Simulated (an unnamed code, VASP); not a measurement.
**C: VASP beside the unnamed code**

File INCAR:

```
SYSTEM = C
PREC = Accurate ; ENCUT = 520
EDIFF = 1E-6 ; ISMEAR = 0
SIGMA = 0.01 ; LREAL = .False.
LASPH = .True. ; NELM = 100
ALGO = Normal ; ISIF = 2
LWAVE = .False. ; LCHARG = .False.
GGA = CA ; IBRION = 2
NSW = 50 ; EDIFFG = -0.002
```

Contents of KPOINTS:

```
regular mesh
0
Gamma
  12 12 12
  0 0 0
```

The input POSCAR:

```
C
1.0
    1.2163180856      0.7022415741      3.3195757340
   -1.2163180856      0.7022415741      3.3195757340
    0.0000000000     -1.4044831483      3.3195757340
C
2
Direct
    0.8333828132      0.8333828132      0.8333828132
    0.1666171868      0.1666171868      0.1666171868
```

Input for the unnamed code:

```yaml
crystal:
  lattice:
    - [1.2163180856, 0.70224157414, 3.31957573403]
    - [-1.2163180856, 0.70224157414, 3.31957573403]
    - [0.0, -1.40448314828, 3.31957573403]
  atoms:
    - { symbol: C, position: [0.833382813155, 0.833382813155, 0.833382813155] }
    - { symbol: C, position: [0.166617186845, 0.166617186845, 0.166617186845] }
kpoints:
  mp_grid: { grid: [12, 12, 12] }
scf:
  occupations: { method: fixed }
  convergence: { dr2_threshold: 1.0e-10 }
hamiltonian:
  xc: lda
  pseudopotentials: { kind: paw }
output:
  forces: true
  stress: true
  eigenstates:
    kpoints:
      - [0.0, 0.0, 0.0]
      - [0.0, -0.333333333, 0.333333333]
      - [-0.333333333, 0.0, 0.333333333]
      - [-0.333333333, 0.333333333, 0.0]
      - [-0.5, -0.5, -0.5]
      - [-0.5, 0.0, 0.0]
      - [0.0, -0.5, 0.0]
      - [0.0, 0.0, -0.5]
      - [-0.5, 0.0, -0.5]
      - [-0.5, -0.5, 0.0]
      - [0.0, -0.5, -0.5]
relax:
  f_tol: 0.002
  max_steps: 30
```

Alike in both runs: task relaxation of the atoms; functional LDA; k mesh 12 × 12 × 12; no spin polarisation.

```csv
,VASP,unnamed code
version,VASP 6.6.1,unnamed code
potentials or method,"VASP PAW LDA potentials, release 64 (C)","PAW with the unnamed code's default frozen-core files, scalar-relativistic"
plane-wave cutoff (eV),520,420
occupations,"gaussian, width 0.01 eV",fixed
valence electrons in the cell,8,8
```

VASP gave:

| Quantity | Value |
| --- | --- |
| gap on the k mesh at the Fermi level, each at its own relaxed structure (eV) | 0.71 |

Problem. Estimate the unnamed code's values.

Solution. gap on the k mesh at the Fermi level, each at its own relaxed structure (eV): 0.70.

LDA's correlation is that of Perdew and Zunger in VASP and of Perdew and Wang (1992) in the unnamed code.

Run times:

- unnamed code: 1.8 s of wall time on 1 thread of an Intel Xeon 6975P-C (Granite Rapids), started by `dft run input.yaml --threads 1 --pin off --max-ram 3072MiB --backend cpu --events-out ev --progress --plain --runs-dir out`.

Each run was timed once on a host shared with other jobs, which can slow it. The unnamed code's time covers its whole relaxation, of 2 steps. The unnamed code was a development build. These times show the scale of the cost.
